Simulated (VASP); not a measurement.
Set up this calculation in VASP 6.6.1, as the native input.

```yaml
Task: single point
Functional: r2SCAN
Potentials_or_basis: VASP PAW PBE potentials, release 64 (Al, N)
Cutoff: 580 eV
k_mesh: 9 × 9 × 1
Occupations: gaussian, width 0.02 eV
Spin: no spin polarisation
Dipole_correction: yes
Further_INCAR_settings: ALGO = Normal; EDIFF = 1e-06; NBANDS = 11
```

System: AlN, a slab with vacuum.

```
Al N
1.0
     2.96000    0.00000    0.00000
    -1.48000    2.56344    0.00000
     0.00000    0.00000   28.00000
Al N
1 1
Direct
  0.33333 0.66667 0.51786
  0.66667 0.33333 0.48214
```

The input as run:

POSCAR

```
AlN
1.0
    2.9600000000      0.0000000000      0.0000000000
   -1.4800000000      2.5634351952      0.0000000000
    0.0000000000      0.0000000000     28.0000000000
Al N
1 1
Direct
    0.3333333333      0.6666666667      0.5178571429
    0.6666666667      0.3333333333      0.4821428571
```

INCAR.step1

```
ALGO     = Normal         # electronic algorithm
DIPOL    = 0.5 0.5 0.500
EDIFF    = 1E-5           # SCF threshold, eV
ENCUT    = 580            # plane-wave cutoff, eV
GGA      = PE             # functional
GGA_COMPAT= F            
IDIPOL   = 3            
ISMEAR   = 0              # smearing method
LASPH    = T              # aspherical terms in the spheres
LCHARG   = F              # write CHGCAR
LDIPOL   = T            
LREAL    = F              # projectors in reciprocal space
LWAVE    = T              # write WAVECAR
NBANDS   = 11             # bands
NELM     = 120            # most SCF steps
NELMDL   = -8           
PREC     = Accurate       # precision mode
SIGMA    = 0.02           # smearing width, eV
```

INCAR.step2

```
ALGO     = Normal         # electronic algorithm
DIPOL    = 0.5 0.5 0.500
EDIFF    = 1E-6           # SCF threshold, eV
ENCUT    = 580            # plane-wave cutoff, eV
GGA_COMPAT= F            
IDIPOL   = 3            
ISIF     = 2              # what is computed and relaxed
ISMEAR   = 0              # smearing method
ISTART   = 1            
LASPH    = T              # aspherical terms in the spheres
LCHARG   = F              # write CHGCAR
LDIPOL   = T            
LMIXTAU  = T            
LREAL    = F              # projectors in reciprocal space
LWAVE    = F              # write WAVECAR
METAGGA  = R2SCAN         # meta-GGA
NBANDS   = 11             # bands
NELM     = 120            # most SCF steps
PREC     = Accurate       # precision mode
SIGMA    = 0.02           # smearing width, eV
```

KPOINTS

```
k-points
0
Gamma
  9 9 1
```

Potentials or basis: VASP PAW PBE potentials, release 64 (Al, N).

Launch:

```console
$ cat potpaw_PBE.64/Al/POTCAR potpaw_PBE.64/N/POTCAR > POTCAR
$ cp INCAR.step1 INCAR
$ mpirun -np 1 vasp_std > vasp.out
$ cp INCAR.step2 INCAR
$ mpirun -np 1 vasp_std > vasp.out
```

It gave:

```json
{
  "Largest force": "5.838 eV/Å",
  "Band gap on the k mesh": "zero (bands 4 and 5 overlap by 0.14 eV)"
}
```

Caveat: the PAW data sets were made with another functional, which shifts forces and pressure a little.

Wall time 3.3 min on 1 thread of Intel Xeon 8481C (shared host), peak memory 0.4 GiB.
